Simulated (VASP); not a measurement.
Write the native input for VASP 6.6.1 that does the following.

```
Task                   : single point
Functional             : r2SCAN
Potentials or basis    : VASP PAW PBE potentials, release 64 (S, Sr_sv, Te)
Cutoff                 : 550 eV
k mesh                 : 4 × 4 × 4
Occupations            : gaussian, width 0.01 eV
Spin                   : no spin polarisation
Dipole correction      : no
Further INCAR settings : ALGO = Normal; EDIFF = 1e-06; NBANDS = 24
```

Sr2TeS:

```xyz
4
Lattice="4.5334 0.0000 0.0000 0.0000 4.5334 0.0000 0.0000 0.0000 6.4137" Properties=species:S:1:pos:R:3 pbc="T T T"
S     0.0000    0.0000    0.0000
Sr    0.0000    0.0000    3.2069
Sr    2.2667    2.2667    0.0000
Te    2.2667    2.2667    3.2069
```

These files were run (other wordings do the same):

POSCAR

```
Sr2TeS
1.0
    4.5333613764      0.0000000000      0.0000000000
    0.0000000000      4.5333613764      0.0000000000
    0.0000000000      0.0000000000      6.4137235356
S Sr Te
1 2 1
Direct
    0.0000000000      0.0000000000      0.0000000000
    0.0000000000      0.0000000000      0.5000000000
    0.5000000000      0.5000000000      0.0000000000
    0.5000000000      0.5000000000      0.5000000000
```

INCAR.step1

```
PREC = Accurate ; ENCUT = 550
ISMEAR = 0 ; SIGMA = 0.01
LREAL = False ; LASPH = True
NELM = 120 ; NBANDS = 24
GGA = PE ; ALGO = Normal
EDIFF = 1E-5 ; LWAVE = True
LCHARG = False ; GGA_COMPAT = False
```

INCAR.step2

```
PREC = Accurate ; ENCUT = 550
EDIFF = 1E-6 ; ISMEAR = 0
SIGMA = 0.01 ; LREAL = False
LASPH = True ; NELM = 120
ALGO = Normal ; ISIF = 2
LWAVE = False ; LCHARG = False
METAGGA = R2SCAN ; LMIXTAU = True
NBANDS = 24 ; ISTART = 1
GGA_COMPAT = False
```

KPOINTS

```
regular mesh
0
Gamma
  4 4 4
```

Potentials or basis: VASP PAW PBE potentials, release 64 (S, Sr_sv, Te).

Launch:

```bash
$ cat potpaw_PBE.64/S/POTCAR potpaw_PBE.64/Sr_sv/POTCAR potpaw_PBE.64/Te/POTCAR > POTCAR
$ cp INCAR.step1 INCAR
$ mpirun -np 1 vasp_std > vasp.out
$ cp INCAR.step2 INCAR
$ mpirun -np 1 vasp_std > vasp.out
```

It gave:

| Item | Value |
| --- | --- |
| Pressure | 0.1 GPa |
| Band gap on the k mesh | 2.35 eV |

Caveat: the PAW data sets were made with another functional, which shifts forces and pressure a little; spin-orbit coupling is left out, which moves the levels of the heavy elements.

Run time: 3.1 min on 1 thread of Intel Xeon 8481C, with other jobs on the host, peak memory 0.29 GiB.
